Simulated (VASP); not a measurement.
# SrAlO (Cmmm) in VASP: single point with PBE

Aim: the single point of SrAlO with PBE.

Program: VASP 6.6.1. These are calculated values, not measurements. Logs are shortened: lines on timing, memory, paths and dates and some standing lists are left out, and cuts for length are marked.

### 1 The cell of the first run

It takes space group Cmmm (No. 65, orthorhombic). Conventional cell: a = 6.807 Å, b = 6.868 Å, c = 3.604 Å, α = 90.00°, β = 90.00°, γ = 90.00°. Within 4.5 Å of Sr (site symmetry mmm) lie 4 Al at 3.40 to 3.43 Å and 2 Sr at 3.60 Å and 8 O at 3.85 to 3.88 Å. Al (site symmetry mmm) has 2 O at 1.80 Å within 2.4 Å. O (site symmetry mmm) has 2 Al at 1.80 Å within 2.4 Å.

The cell was generated, and may not be a known phase.

### 2 Single point, PBE

INCAR reads:

```
SYSTEM = SrAlO
PREC     = Accurate       ! precision mode
ENCUT    = 600            ! plane-wave cutoff, eV
EDIFF    = 1E-6           ! SCF threshold, eV
ISMEAR   = 0              ! smearing method
SIGMA    = 0.2            ! smearing width, eV
LREAL    = .FALSE.        ! projectors in reciprocal space
LASPH    = .TRUE.         ! aspherical terms in the spheres
NELM     = 120            ! most SCF steps
ALGO     = Normal         ! electronic algorithm
ISIF     = 2              ! what is computed and relaxed
LWAVE    = .FALSE.        ! write WAVECAR
LCHARG   = .FALSE.        ! write CHGCAR
GGA      = PE             ! functional
NBANDS   = 16             ! bands
GGA_COMPAT= .FALSE.
```

KPOINTS reads:

```
Automatic mesh
0
G
  6 6 4
  0 0 0
```

POSCAR reads:

```
SrAlO
1.0
    3.4034335285     -3.4340855779      0.0000000000
    3.4034335285      3.4340855779      0.0000000000
    0.0000000000      0.0000000000      3.6043644770
Sr Al O
1 1 1
Direct
    0.5000000000      0.5000000000      0.0000000000
    0.0000000000      0.0000000000      0.0000000000
    0.0000000000      0.0000000000      0.5000000000
```

Potentials or basis: VASP PAW PBE potentials, release 64 (Sr_sv, Al, O).

On the command line:

```bash
cat potpaw_PBE.64/Sr_sv/POTCAR potpaw_PBE.64/Al/POTCAR potpaw_PBE.64/O/POTCAR > POTCAR
mpirun -np 1 vasp_std > vasp.out
```

OUTCAR:

```text
SYSTEM = SrAlO
   PREC = Accurate
   ENCUT = 600
   EDIFF = 1E-6
   ISMEAR = 0
   LREAL = .FALSE.
   LASPH = .TRUE.
   NELM = 120
   ISIF = 2
   GGA = PE

 ion  position               nearest neighbor table
   1  0.500  0.500  0.000-   2 3.40   2 3.40   2 3.43   2 3.43
   2  0.000  0.000  0.000-   3 1.80   3 1.80   1 3.40   1 3.40   1 3.43   1 3.43
   3  0.000  0.000  0.500-   2 1.80   2 1.80

  LATTYP: Found a base centered orthorhombic cell.
 ALAT       =     6.8068670570
 B/A-ratio  =     1.0090062136
 C/A-ratio  =     0.5295188589

  Lattice vectors:

 A1 = (   3.4034335285,  -3.4340855779,   0.0000000000)
 A2 = (   3.4034335285,   3.4340855779,   0.0000000000)
 A3 = (   0.0000000000,   0.0000000000,   3.6043644770)

Analysis of symmetry for initial positions (statically):
=====================================================================
 Subroutine PRICEL returns:
 Original cell was already a primitive cell.

 Routine SETGRP: Setting up the symmetry group for a
 base centered orthorhombic supercell.

 Subroutine GETGRP returns: Found  8 space group operations
 (whereof  8 operations were pure point group operations)
 out of a pool of  8 trial point group operations.

The static configuration has the point symmetry D_2h.

Analysis of symmetry for dynamics (positions and initial velocities):
=====================================================================
 Subroutine PRICEL returns:
 Original cell was already a primitive cell.

 Routine SETGRP: Setting up the symmetry group for a
 base centered orthorhombic supercell.

 Subroutine GETGRP returns: Found  8 space group operations
 (whereof  8 operations were pure point group operations)
 out of a pool of  8 trial point group operations.

The dynamic configuration has the point symmetry D_2h.

 Subroutine INISYM returns: Found  8 space group operations
 (whereof  8 operations are pure point group operations),
 and found     1 'primitive' translations

----------------------------------------------------------------------------------------

                                     Primitive cell

  volume of cell :      84.2533

  direct lattice vectors                    reciprocal lattice vectors
     3.403433528 -3.434085578  0.000000000     0.146910464 -0.145599167  0.000000000
     3.403433528  3.434085578  0.000000000     0.146910464  0.145599167  0.000000000
     0.000000000  0.000000000  3.604364477     0.000000000  0.000000000  0.277441420

  length of vectors
     4.834904708  4.834904708  3.604364477     0.206837622  0.206837622  0.277441420

  position of ions in fractional coordinates (direct lattice)
     0.500000000  0.500000000  0.000000000
     0.000000000  0.000000000  0.000000000
     0.000000000  0.000000000  0.500000000

  ion indices of the primitive-cell ions
   primitive index   ion index
                 1           1
                 2           2
                 3           3

----------------------------------------------------------------------------------------

 KPOINTS: Automatic mesh

Automatic generation of k-mesh.
 Grid dimensions read from file:
 generate k-points for:    6    6    4

 Generating k-lattice:

  Cartesian coordinates                     Fractional coordinates (reciprocal lattice)
     0.024485077 -0.024266528  0.000000000     0.166666667  0.000000000  0.000000000
     0.024485077  0.024266528  0.000000000     0.000000000  0.166666667  0.000000000
     0.000000000  0.000000000  0.069360355     0.000000000  0.000000000  0.250000000

  Length of vectors
     0.034472937  0.034472937  0.069360355

  Shift w.r.t. Gamma in fractional coordinates (k-lattice)
     0.000000000  0.000000000  0.000000000

 Subroutine IBZKPT returns following result:
 ===========================================

 Found     39 irreducible k-points:

 Following reciprocal coordinates:
            Coordinates               Weight
  0.000000  0.000000  0.000000      1.000000
  0.166667 -0.000000  0.000000      4.000000
  0.333333  0.000000  0.000000      4.000000
  0.500000 -0.000000  0.000000      2.000000
  0.166667  0.166667  0.000000      2.000000
  0.333333  0.166667  0.000000      4.000000
[... 16 lines left out ...]
  0.333333  0.333333  0.250000      4.000000
  0.500000  0.333333  0.250000      8.000000
 [... further k-points ...]
   k-points           NKPTS =     39   k-points in BZ     NKDIM =     39   number of bands    NBANDS=     16
   number of dos      NEDOS =    301   number of ions     NIONS =      3
   total plane-waves  NPLWV =  48000
   dimension x,y,z NGX =    40 NGY =   40 NGZ =   30
   dimension x,y,z NGXF=    80 NGYF=   80 NGZF=   60
   ions per type =               1   1   1
   NGX,Y,Z   is equivalent  to a cutoff of  13.75, 13.75, 13.84 a.u.
   NGXF,Y,Z  is equivalent  to a cutoff of  27.51, 27.51, 27.67 a.u.
 SYSTEM =  SrAlO
   PREC   = accura    normal or accurate (medium, high low for compatibility)
   ISTART =      0    job   : 0-new  1-cont  2-samecut
   ICHARG =      2    charge: 1-file 2-atom 10-const
   ISPIN  =      1    spin polarized calculation?
   LNONCOLLINEAR =      F non collinear calculations
   LSORBIT =      F    spin-orbit coupling
   LASPH  =      T    aspherical Exc in radial PAW
   ENCUT  =  600.0 eV  44.10 Ry    6.64 a.u.   9.66  9.66  7.20*2*pi/ulx,y,z
   NELM   =    120;   NELMIN=  2; NELMDL= -5     # of ELM steps
   EDIFF  = 0.1E-05   stopping-criterion for ELM
   LREAL  =      F    real-space projection
   EDIFFG = 0.1E-04   stopping-criterion for IOM
   NSW    =      0    number of steps for IOM
   IBRION =     -1    ionic relax: 0-MD 1-quasi-New 2-CG
   NFREE  =      0    steps in history (QN), initial steepest desc. (CG)
   ISIF   =      2    stress and relaxation
   ISYM   =      2    0-nonsym 1-usesym 2-fastsym
   POTIM  = 0.5000    time-step for ionic-motion
   TEBEG  =    0.0;   TEEND  =   0.0 temperature during run
   PSTRESS=    0.0 pullay stress
   NELECT =      19.0000    total number of electrons
   NUPDOWN=      -1.0000    fix difference up-down
   EMIN   =  10.00;   EMAX   =-10.00  energy-range for DOS
   EFERMI =   0.00;   METHOD = LEGACY
   ISMEAR =     0;   SIGMA  =   0.20  broadening in eV -4-tet -1-fermi 0-gaus
   EFERMI_NEDOS =   21; number of points for ismear=-14 and -15
   IALGO  =     38    algorithm
   IMIX   =      4    mixing-type and parameters
     AMIX     =   0.40;   BMIX     =  1.00
     AMIX_MAG =   1.60;   BMIX_MAG =  1.00
  volume/ion in A,a.u.               =      28.08       189.52
  Fermi-wavevector in a.u.,A,eV,Ry     =   0.996469  1.883053 13.509904  0.992950
  Thomas-Fermi vector in A             =   2.128559
   LORBIT       =      0    0 simple, 1 ext, 2 COOP (PROOUT), +10 PAW based schemes
   GGA     = PE    functional components
   LHFCALC =     F    Hartree Fock is set to
   AEXX    =    0.0000 exact exchange contribution
   IVDW    =     0    specifies the selected vdW correction
   LEPSILON=     F    determine dielectric tensor
   LRPA    =     F    only Hartree local field effects (RPA)
 non-spin polarized calculation
 Gauss-broadening in eV      SIGMA  =   0.20
  energy-cutoff  :      600.00
  volume of cell :       84.25
 maximum number of plane-waves:      2832
 NGX is ok and might be reduce to    40

 number of electron      18.9999996 magnetization

 Free energy of the ion-electron system (eV)
  ---------------------------------------------------
  ext. energy  EPLUGINS =         0.00000000
  ---------------------------------------------------
  free energy    TOTEN  =       -12.60816332 eV

  energy without entropy =      -12.56933011  energy(sigma->0) =      -12.58874672

 E-fermi :   2.9194     XC(G=0):  -8.0118

 val. band max:        2.9122989278   @ k =  -0.3333   0.1667   0.2500
 cond. band min:       2.9756765531   @ k =   0.0000   0.0000   0.0000
 fundamental gap:      0.0633776254
 Fermi energy:         2.9194300121

 k-point     1 :       0.0000    0.0000    0.0000
  band No.  band energies     occupation
      1     -33.9506      2.00000
      2     -16.5290      2.00000
      3     -15.9201      2.00000
      4     -15.9191      2.00000
      5     -15.7727      2.00000
      6      -3.4484      2.00000
[... 8 lines left out ...]
     15       7.4054      0.00000
     16       7.4252      0.00000

 k-point     2 :       0.1667   -0.0000    0.0000
  band No.  band energies     occupation
      1     -33.9503      2.00000
      2     -16.5368      2.00000
      3     -15.9186      2.00000
      4     -15.9174      2.00000
      5     -15.7723      2.00000
      6      -3.4479      2.00000
[... 8 lines left out ...]
     15       7.3263      0.00000
     16       7.4452      0.00000

 k-point     3 :       0.3333    0.0000    0.0000
  band No.  band energies     occupation
      1     -33.9499      2.00000
      2     -16.5524      2.00000
      3     -15.9167      2.00000
      4     -15.9130      2.00000
      5     -15.7715      2.00000
      6      -3.4468      2.00000
[... 8 lines left out ...]
     15       7.1656      0.00000
     16       7.3681      0.00000

 k-point     4 :       0.5000   -0.0000    0.0000
  band No.  band energies     occupation
      1     -33.9497      2.00000
      2     -16.5601      2.00000
      3     -15.9158      2.00000
      4     -15.9108      2.00000
      5     -15.7711      2.00000
      6      -3.4463      2.00000
[... 8 lines left out ...]
     15       7.0915      0.00000
     16       7.3959      0.00000
[... 324 lines left out ...]
 k-point    22 :      -0.1667    0.1667    0.2500
  band No.  band energies     occupation
      1     -33.9299      2.00000
      2     -16.4272      2.00000
      3     -16.0201      2.00000
      4     -15.8993      2.00000
      5     -15.8897      2.00000
      6      -4.4802      2.00000
[... 8 lines left out ...]
     15       5.8664      0.00000
     16       6.6030      0.00000

 k-point    23 :       0.3333    0.3333    0.2500
  band No.  band energies     occupation
      1     -33.9290      2.00000
      2     -16.4184      2.00000
      3     -16.0238      2.00000
      4     -15.9127      2.00000
      5     -15.9031      2.00000
      6      -4.4189      2.00000
[... 8 lines left out ...]
     15       6.5625      0.00000
     16       6.7851      0.00000

 k-point    24 :       0.5000    0.3333    0.2500
  band No.  band energies     occupation
      1     -33.9288      2.00000
      2     -16.4134      2.00000
      3     -16.0238      2.00000
      4     -15.9144      2.00000
      5     -15.9121      2.00000
      6      -4.4137      2.00000
[... 8 lines left out ...]
     15       6.2219      0.00000
     16       6.9699      0.00000

 [... further k-points ...]

------------------------ aborting loop because EDIFF is reached ----------------------------------------

  FORCE on cell =-STRESS in cart. coord.  units (eV):
  Direction    XX          YY          ZZ          XY          YZ          ZX
  --------------------------------------------------------------------------------------
  -------------------------------------------------------------------------------------
  Total        0.2052876      0.0061692      0.0178864     -0.0000000      0.0000000      0.0000000
  in kB        3.9037882      0.1173142      0.3401318     -0.0000000      0.0000000      0.0000000
  external PRESSURE =       1.4537447 kB  Pullay stress =       0.0000000 kB

 VOLUME and BASIS-vectors are now :
 -----------------------------------------------------------------------------
  energy-cutoff  :      600.00
  volume of cell :       84.25
      direct lattice vectors                 reciprocal lattice vectors
     3.403433528 -3.434085578  0.000000000     0.146910464 -0.145599167  0.000000000
     3.403433528  3.434085578  0.000000000     0.146910464  0.145599167  0.000000000
     0.000000000  0.000000000  3.604364477     0.000000000  0.000000000  0.277441420

 POSITION                                       TOTAL-FORCE (eV/Angst)
 -----------------------------------------------------------------------------------
      3.40343      0.00000      0.00000        -0.000000     -0.000000      0.000000
      0.00000      0.00000      0.00000         0.000000      0.000000      0.000000
      0.00000      0.00000      1.80218         0.000000      0.000000      0.000000
 -----------------------------------------------------------------------------------
    total drift:                               -0.000000     -0.000000     -0.000000

  FREE ENERGIE OF THE ION-ELECTRON SYSTEM (eV)
  ---------------------------------------------------
  free  energy   TOTEN  =       -12.6081633160 eV

  energy  without entropy=      -12.5693301142  energy(sigma->0) =      -12.58874672
```

It took 47 s on 1 thread of Intel Xeon 8481C, shared host; peak memory 0.25 GiB.

Results:

- Free energy: -12.6082 eV
- Pressure: 0.1 GPa
- Band gap on the k mesh: zero (an odd number of electrons rules out a gap without spin polarisation)

Levels at points of the mesh, in eV from the Fermi level:
```csv
k point,band 6,band 7,band 8,band 9,band 10,band 11,band 12,band 13
"(0.00, 0.00, 0.00)",-6.37,-4.63,-4.62,-4.07,-0.24,0.06,2.13,3.00
"(0.50, 0.00, 0.00)",-6.37,-5.29,-4.70,-2.48,-0.85,0.35,1.40,3.19
"(0.50, 0.50, 0.00)",-6.35,-4.95,-4.95,-2.36,-0.75,0.86,0.90,2.27
"(0.00, 0.00, 0.50)",-8.19,-4.21,-4.20,-1.22,1.14,1.23,1.73,1.74
"(0.50, 0.00, 0.50)",-8.05,-4.36,-4.15,-1.27,0.35,0.37,0.38,1.68
"(0.50, 0.50, 0.50)",-8.06,-4.42,-4.41,0.12,0.15,0.15,1.16,1.19
```

Caveat: the k points lie up to 0.44 Å⁻¹ apart, too coarse for converged energies and pressures of a metal.

The gap in the log of VASP goes by the Fermi energy; the results here count the filled bands.